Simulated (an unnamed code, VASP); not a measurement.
**Two plane-wave programs on Ti**

Contents of INCAR:

```
SYSTEM = Ti
ALGO     = Fast           ! electronic algorithm
EDIFF    = 1E-6           ! SCF threshold, eV
ENCUT    = 520            ! plane-wave cutoff, eV
ISIF     = 2              ! what is computed and relaxed
ISMEAR   = 0              ! smearing method
LASPH    = .TRUE.         ! aspherical terms in the spheres
LCHARG   = .TRUE.         ! write CHGCAR
LELF     = .TRUE.         ! ELF
LREAL    = .FALSE.        ! projectors in reciprocal space
LVHAR    = .TRUE.       
LWAVE    = .FALSE.        ! write WAVECAR
NBANDS   = 25             ! bands
NELM     = 60             ! most SCF steps
PREC     = Accurate       ! precision mode
SIGMA    = 0.15           ! smearing width, eV
```

KPOINTS

```
k-points
0
G
  12 12 14
  0 0 0
```

POSCAR

```
Ti
1.0
    4.5253908494      0.0000000000      0.0000000000
   -2.2626954247      3.9191034376      0.0000000000
    0.0000000000      0.0000000000      2.8167056119
Ti
3
Direct
   -0.0170310266     -0.0340620533      0.0000000000
    0.3418488466      0.6836976933      0.5000000000
    0.6751821800      0.3503643600      0.5000000000
```

Input for the unnamed code:

```yaml
crystal:
  lattice:
    - [4.5253908494, 0.0, 0.0]
    - [-2.2626954247, 3.9191034376, 0.0]
    - [0.0, 0.0, 2.8167056119]
  atoms:
    - { symbol: Ti, position: [-0.0170310266, -0.0340620533, 0.0] }
    - { symbol: Ti, position: [0.3418488466, 0.6836976933, 0.5] }
    - { symbol: Ti, position: [0.67518218, 0.35036436, 0.5] }
basis:
  ecutwfc: 520.0
kpoints:
  mp_grid: { grid: [12, 12, 14] }
hamiltonian:
  xc: lda
  pseudopotentials: { kind: paw, paw: { folder: soft_1 } }
scf:
  occupations: { method: gaussian, width: 0.15 }
output:
  forces: true
  stress: true
  eigenvalues: true
```

Change from the starting cell: mode 6 frozen in at -0.131 Å, equal normal strain along x, y and z +0.0167.

Alike in both runs: task single point; functional LDA; k mesh 12 × 12 × 14; occupations gaussian, width 0.15 eV; no spin polarisation.

```csv
,VASP,unnamed code
version,VASP 6.6.1,unnamed code
potentials or method,"VASP PAW LDA potentials, release 64 (Ti_sv)","scalar-relativistic, plane waves, PAW"
plane-wave cutoff (eV),520,520
valence electrons in the cell,36,36
```

VASP gave:

```
gap on the k mesh at the Fermi level (eV)                     : none
pressure (GPa)                                                : -5.0
traceless stress, the component that is largest in VASP (GPa) : -1.21
rms of the force components (eV/Å)                            : 0.295
```

**Question.** What did the unnamed code give for the same quantities?

**Answer.** gap on the k mesh at the Fermi level (eV): none; pressure (GPa): -4.8; traceless stress, the component that is largest in VASP (GPa): -1.23; rms of the force components (eV/Å): 0.296.

The unnamed code warns that its potentials were made for another functional, while VASP's fit it. LDA's correlation is that of Perdew and Zunger in VASP and of Perdew and Wang (1992) in the unnamed code. Atom by atom the forces differ by 0.001 eV/Å (rms over components). A gap of «none» marks a metal or a gap that the smearing closes.

Time and hardware:

- unnamed code: 46 s of wall time on 2 threads of an Arm Neoverse N1, started by `dft run input.yaml --threads 2 --pin off --max-ram 4096MiB --backend cpu --events-out ev --progress --plain --runs-dir out`.

Each time is that of a single run on a shared host, so it is rough. A time includes anything else that the run computed. The unnamed code was a development build.
